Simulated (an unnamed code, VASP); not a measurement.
Ru in VASP and in the unnamed code

```xyz
2
Lattice="0.0000 2.4923 2.4923 2.4923 0.0000 2.4923 2.4923 2.4923 0.0000" Properties=species:S:1:pos:R:3 pbc="T T T"
Ru    2.4923    2.4923    2.4923
Ru    3.7385    3.7385    3.7385
```

Alike in both runs: task relaxation of cell and atoms; functional PBEsol; k mesh 6 × 6 × 6; occupations gaussian, width 0.1 eV; no spin polarisation.

```csv
,VASP,unnamed code
version,VASP 6.6.1,unnamed code
potentials or method,"VASP PAW PBE potentials, release 64 (Ru_pv), cutoff 500 eV","scalar-relativistic, plane waves, PAW"
valence electrons in the cell,28,32
```

```tsv
	VASP	unnamed code	unnamed code less VASP
gap on the k mesh at the Fermi level, each at its own relaxed structure (eV)	none	none	-
relaxed volume (Å³/atom)	19.58	19.58	0.000
relaxed cell length with the largest relative difference (Å)	3.811	3.811	0.0000
```

VASP's potentials were made for PBE, not for PBEsol. A gap of «none» marks a metal or a gap that the smearing closes. VASP's potentials hold 28 valence electrons a cell and the unnamed code's 32, so a difference there can come from the potentials and not from the codes.

The k mesh is coarse, so the values compare programs but aren't converged. Noted on VASP's run: the volume moved by over 15 %.
